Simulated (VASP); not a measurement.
# TaN (Fm-3m) in VASP: notebook, part 2 of 2

VASP 6.6.1. Earlier steps stand in the parts before.

### Step 3. Single point, PBE+U, collinear spin

The input, INCAR:

```
SYSTEM = TaN
PREC = Accurate
ENCUT = 600
EDIFF = 1E-6
ISMEAR = 0
SIGMA = 0.05
LREAL = .False.
LASPH = .True.
NELM = 200
ALGO = Normal
ISIF = 2
LWAVE = .False.
LCHARG = .True.
ISPIN = 2
MAGMOM = 0.07 0.01
LORBIT = 11
LMAXMIX = 4
LDAU = .True.
LDAUTYPE = 2
LDAUL = 2 -1
LDAUU = 4 0
LDAUJ = 0 0
LDAUPRINT = 1
GGA = PE
LELF = .True.
LVHAR = .True.
NBANDS = 19
GGA_COMPAT = .False.
```

The input, KPOINTS:

```
regular mesh
0
Gamma
  7 7 7
  0 0 0
```

The input, POSCAR:

```
TaN
1.0
    0.0000000000      2.1790013100      2.1790013100
    2.1790013100      0.0000000000      2.1790013100
    2.1790013100      2.1790013100      0.0000000000
Ta N
1 1
Direct
    0.5000000000      0.5000000000      0.5000000000
    0.0000000000      0.0000000000      0.0000000000
```

Potentials or basis: VASP PAW PBE potentials, release 64 (Ta_pv, N).

Started as:

```sh
cat potpaw_PBE.64/Ta_pv/POTCAR potpaw_PBE.64/N/POTCAR > POTCAR
mpirun -np 1 vasp_std > vasp.out
```

OUTCAR:

```text
SYSTEM = TaN
   PREC = Accurate
   ENCUT = 600
   EDIFF = 1E-6
   ISMEAR = 0
   LREAL = .False.
   LASPH = .True.
   NELM = 200
   ISIF = 2
   ISPIN = 2
   LORBIT = 11
   GGA = PE

 ion  position               nearest neighbor table
   1  0.500  0.500  0.500-   2 2.18   2 2.18   2 2.18   2 2.18   2 2.18   2 2.18
   2  0.000  0.000  0.000-   1 2.18   1 2.18   1 2.18   1 2.18   1 2.18   1 2.18

  LATTYP: Found a face centered cubic cell.
 ALAT       =     4.3580026200

  Lattice vectors:

 A1 = (   0.0000000000,   2.1790013100,   2.1790013100)
 A2 = (   2.1790013100,   0.0000000000,   2.1790013100)
 A3 = (   2.1790013100,   2.1790013100,   0.0000000000)

Analysis of symmetry for initial positions (statically):
=====================================================================
 Subroutine PRICEL returns:
 Original cell was already a primitive cell.

 Routine SETGRP: Setting up the symmetry group for a
 face centered cubic supercell.

 Subroutine GETGRP returns: Found 48 space group operations
 (whereof 48 operations were pure point group operations)
 out of a pool of 48 trial point group operations.

The static configuration has the point symmetry O_h .

Analysis of symmetry for dynamics (positions and initial velocities):
=====================================================================
 Subroutine PRICEL returns:
 Original cell was already a primitive cell.

 Routine SETGRP: Setting up the symmetry group for a
 face centered cubic supercell.

 Subroutine GETGRP returns: Found 48 space group operations
 (whereof 48 operations were pure point group operations)
 out of a pool of 48 trial point group operations.

The dynamic configuration has the point symmetry O_h .

Analysis of structural, dynamic, and magnetic symmetry:
=====================================================================
 Subroutine PRICEL returns:
 Original cell was already a primitive cell.

 Routine SETGRP: Setting up the symmetry group for a
 face centered cubic supercell.

 Subroutine GETGRP returns: Found 48 space group operations
 (whereof 48 operations were pure point group operations)
 out of a pool of 48 trial point group operations.

The overall configuration has the point symmetry O_h .

 Subroutine INISYM returns: Found 48 space group operations
 (whereof 48 operations are pure point group operations),
 and found     1 'primitive' translations

----------------------------------------------------------------------------------------

                                     Primitive cell

  volume of cell :      20.6920

  direct lattice vectors                    reciprocal lattice vectors
     0.000000000  2.179001310  2.179001310    -0.229462918  0.229462918  0.229462918
     2.179001310  0.000000000  2.179001310     0.229462918 -0.229462918  0.229462918
     2.179001310  2.179001310  0.000000000     0.229462918  0.229462918 -0.229462918

  length of vectors
     3.081573205  3.081573205  3.081573205     0.397441433  0.397441433  0.397441433

  position of ions in fractional coordinates (direct lattice)
[... 127 lines left out ...]
 -0.0000 -0.0000  0.2035 -0.0000  0.0000
 -0.0000  0.0000 -0.0000  0.2614 -0.0000
 -0.0000 -0.0000  0.0000 -0.0000  0.2035

spin component  2

  0.2614  0.0000 -0.0000 -0.0000 -0.0000
  0.0000  0.2614 -0.0000  0.0000 -0.0000
 -0.0000 -0.0000  0.2035 -0.0000  0.0000
 -0.0000  0.0000 -0.0000  0.2614 -0.0000
 -0.0000 -0.0000  0.0000 -0.0000  0.2035

 occupancies and eigenvectors

  o =  0.2035  v =  0.0000  0.0000  0.0000  0.0000  0.0000  0.0000 -0.0000  1.0000  0.0000  0.0066      0.0000  0.0000  0.0000  0.0000  0.0000  0.0000  0.0000  0.0000  0.0000  0.0000
  o =  0.2035  v =  0.0000  0.0000  0.0000  0.0000  0.0000  0.0000 -0.0000  0.0066 -0.0000 -1.0000      0.0000  0.0000  0.0000  0.0000  0.0000  0.0000  0.0000  0.0000  0.0000  0.0000
  o =  0.2035  v =  0.0000 -0.0000  1.0000  0.0000 -0.0043  0.0000  0.0000  0.0000  0.0000  0.0000      0.0000  0.0000  0.0000  0.0000  0.0000  0.0000  0.0000  0.0000  0.0000  0.0000
  o =  0.2035  v =  0.0000  0.0000 -0.0043  0.0000 -1.0000  0.0000  0.0000  0.0000  0.0000  0.0000      0.0000  0.0000  0.0000  0.0000  0.0000  0.0000  0.0000  0.0000  0.0000  0.0000
  o =  0.2614  v =  0.0000  0.0000  0.0000  0.0000  0.0000  1.0000  0.0000  0.0000  0.0000  0.0000      0.0000  0.0000  0.0000  0.0000  0.0000  0.0000  0.0000  0.0000  0.0000  0.0000
  o =  0.2614  v =  0.0000  0.0000  0.0000  0.0000  0.0000  0.0000  0.7754  0.0000 -0.6314 -0.0000      0.0000  0.0000  0.0000  0.0000  0.0000  0.0000  0.0000  0.0000  0.0000  0.0000
  o =  0.2614  v =  0.0000  0.0000  0.0000  0.0000  0.0000  0.0000  0.6314  0.0000  0.7754 -0.0000      0.0000  0.0000  0.0000  0.0000  0.0000  0.0000  0.0000  0.0000  0.0000  0.0000
  o =  0.2614  v =  1.0000  0.0000  0.0000  0.0000  0.0000  0.0000  0.0000  0.0000  0.0000  0.0000      0.0000  0.0000  0.0000  0.0000  0.0000  0.0000  0.0000  0.0000  0.0000  0.0000
  o =  0.2614  v =  0.0000  0.9998 -0.0000 -0.0218  0.0000  0.0000  0.0000  0.0000  0.0000  0.0000      0.0000  0.0000  0.0000  0.0000  0.0000  0.0000  0.0000  0.0000  0.0000  0.0000
  o =  0.2614  v =  0.0000  0.0218 -0.0000  0.9998  0.0000  0.0000  0.0000  0.0000  0.0000  0.0000      0.0000  0.0000  0.0000  0.0000  0.0000  0.0000  0.0000  0.0000  0.0000  0.0000

 number of electron      16.0000001 magnetization      -0.0000473

 Free energy of the ion-electron system (eV)
  ---------------------------------------------------
  ext. energy  EPLUGINS =         0.00000000
  ---------------------------------------------------
  free energy    TOTEN  =       -18.11887385 eV

  energy without entropy =      -18.11818028  energy(sigma->0) =      -18.11852706

 E-fermi :  10.4307     XC(G=0): -13.6060

 val. band max:       10.2537542956   @ k =  -0.2857   0.1429   0.0000
 cond. band min:      10.4717173516   @ k =   0.2857   0.0000   0.0000
 fundamental gap:      0.2179630560
 Fermi energy:        10.4306885389

 spin component 1

 k-point     1 :       0.0000    0.0000    0.0000
  band No.  band energies     occupation
      1     -26.2461      1.00000
      2     -26.2461      1.00000
      3     -26.2461      1.00000
      4      -9.0250      1.00000
      5       6.2418      1.00000
      6       6.2418      1.00000
[... 416 lines left out ...]
      5       2.1722      1.00000
      6       3.1767      1.00000
[... 11 lines left out ...]
     18      30.1266      0.00000
     19      30.9566      0.00000
 Fermi energy:        10.4306885389

 spin component 2

 k-point     1 :       0.0000    0.0000    0.0000
  band No.  band energies     occupation
      1     -26.2464      1.00000
      2     -26.2464      1.00000
      3     -26.2464      1.00000
      4      -9.0251      1.00000
      5       6.2418      1.00000
      6       6.2418      1.00000
[... 417 lines left out ...]
      6       3.1767      1.00000
[... 11 lines left out ...]
     18      30.1266      0.00000
     19      30.9566      0.00000

------------------------ aborting loop because EDIFF is reached ----------------------------------------

  FORCE on cell =-STRESS in cart. coord.  units (eV):
  Direction    XX          YY          ZZ          XY          YZ          ZX
  --------------------------------------------------------------------------------------
  -------------------------------------------------------------------------------------
  Total        3.6508546      3.6508546      3.6508546      0.0000000      0.0000000      0.0000000
  in kB      282.6849274    282.6849274    282.6849274      0.0000000      0.0000000      0.0000000
  external PRESSURE =     282.6849274 kB  Pullay stress =       0.0000000 kB

 VOLUME and BASIS-vectors are now :
 -----------------------------------------------------------------------------
  energy-cutoff  :      600.00
  volume of cell :       20.69
      direct lattice vectors                 reciprocal lattice vectors
     0.000000000  2.179001310  2.179001310    -0.229462918  0.229462918  0.229462918
     2.179001310  0.000000000  2.179001310     0.229462918 -0.229462918  0.229462918
     2.179001310  2.179001310  0.000000000     0.229462918  0.229462918 -0.229462918

 POSITION                                       TOTAL-FORCE (eV/Angst)
 -----------------------------------------------------------------------------------
      2.17900      2.17900      2.17900         0.000000      0.000000     -0.000000
      0.00000      0.00000      0.00000         0.000000     -0.000000      0.000000
 -----------------------------------------------------------------------------------
    total drift:                                0.000000      0.000000      0.000000

  FREE ENERGIE OF THE ION-ELECTRON SYSTEM (eV)
  ---------------------------------------------------
  free  energy   TOTEN  =       -18.1188738472 eV

  energy  without entropy=      -18.1181802821  energy(sigma->0) =      -18.11852706

 total charge

# of ion       s       p       d       tot
------------------------------------------
    1        0.295   6.251   2.333   8.879
    2        1.229   2.587   0.000   3.815
--------------------------------------------------
tot          1.524   8.837   2.333  12.694

 magnetization (x)

# of ion       s       p       d       tot
------------------------------------------
    1       -0.000  -0.000   0.000   0.000
    2       -0.000   0.000   0.000   0.000
--------------------------------------------------
tot         -0.000  -0.000   0.000   0.000
```

It took 28 s on 1 thread of Intel Xeon (Emerald Rapids), shared host; peak memory 0.18 GiB.

Results:

```yaml
Free_energy: -18.1189 eV
Pressure: 28.3 GPa
Band_gap_on_the_k_mesh: zero (filled and empty bands overlap)
Net_moment: 0.00 μB per cell
Valence_electrons_inside_the_program's_atomic_spheres: Ta 8.88; N 3.81
```

Eigenvalues of the final occupation matrices:
```
    site  spin  trace               eigenvalues
site 1 d     1   1.19  0.20 0.20 0.26 0.26 0.26
site 1 d     2   1.19  0.20 0.20 0.26 0.26 0.26
```

Caveat: the cell stands under pressure; spin-orbit coupling is left out, which moves the levels of the heavy elements.

### Step 4. Single point, PBE+U, collinear spin

The input, INCAR:

```
  PREC = Accurate
  ENCUT = 600
  EDIFF = 1E-6
  ISMEAR = 0
  SIGMA = 0.05
  LREAL = F
  LASPH = T
  NELM = 200
  ALGO = Normal
  ISIF = 2
  LWAVE = F
  LCHARG = T
  ISPIN = 2
  MAGMOM = 2 0
  LORBIT = 11
  LMAXMIX = 4
  LDAU = T
  LDAUTYPE = 2
  LDAUL = 2 -1
  LDAUU = 4 0
  LDAUJ = 0 0
  LDAUPRINT = 1
  GGA = PE
  LELF = T
  LVHAR = T
  NBANDS = 19
  GGA_COMPAT = F
```

The input, KPOINTS:

```
regular mesh
0
Gamma
  7 7 7
```

POSCAR is that of step 3.

Started as:

```sh
cat potpaw_PBE.64/Ta_pv/POTCAR potpaw_PBE.64/N/POTCAR > POTCAR
mpirun -np 1 vasp_std > vasp.out
```

Run time: 24 s. Hardware: 1 thread of Intel Xeon 8481C, shared host; peak memory 0.18 GiB.

It converged, with:

* Free energy: -18.1189 eV
* Pressure: 28.3 GPa
* Band gap on the k mesh: zero (filled and empty bands overlap)
* Net moment: 0.00 μB per cell
* Valence electrons inside the program's atomic spheres: Ta 8.88; N 3.81

Levels at points of the mesh, in eV from the Fermi level:
Spin up:
| k point | band 6 | band 7 | band 8 | band 9 | band 10 | band 11 |
| --- | --- | --- | --- | --- | --- | --- |
| (0.00, 0.00, 0.00) | -4.19 | -4.19 | -2.19 | -2.19 | -2.19 | 0.32 |
Spin down:
| k point | band 5 | band 6 | band 7 | band 8 | band 9 | band 10 | band 11 | band 12 |
| --- | --- | --- | --- | --- | --- | --- | --- | --- |
| (0.00, 0.00, 0.00) | -4.19 | -4.19 | -4.19 | -2.19 | -2.19 | -2.19 | 0.32 | 0.32 |

Eigenvalues of the final occupation matrices:
| site | spin | trace | eigenvalues |
| --- | --- | --- | --- |
| site 1 d | 1 | 1.19 | 0.20 0.20 0.26 0.26 0.26 |
| site 1 d | 2 | 1.19 | 0.20 0.20 0.26 0.26 0.26 |

Caveat: the cell stands under pressure; spin-orbit coupling is left out, which moves the levels of the heavy elements.

The gap in the log of VASP goes by the Fermi energy; the results here count the filled bands.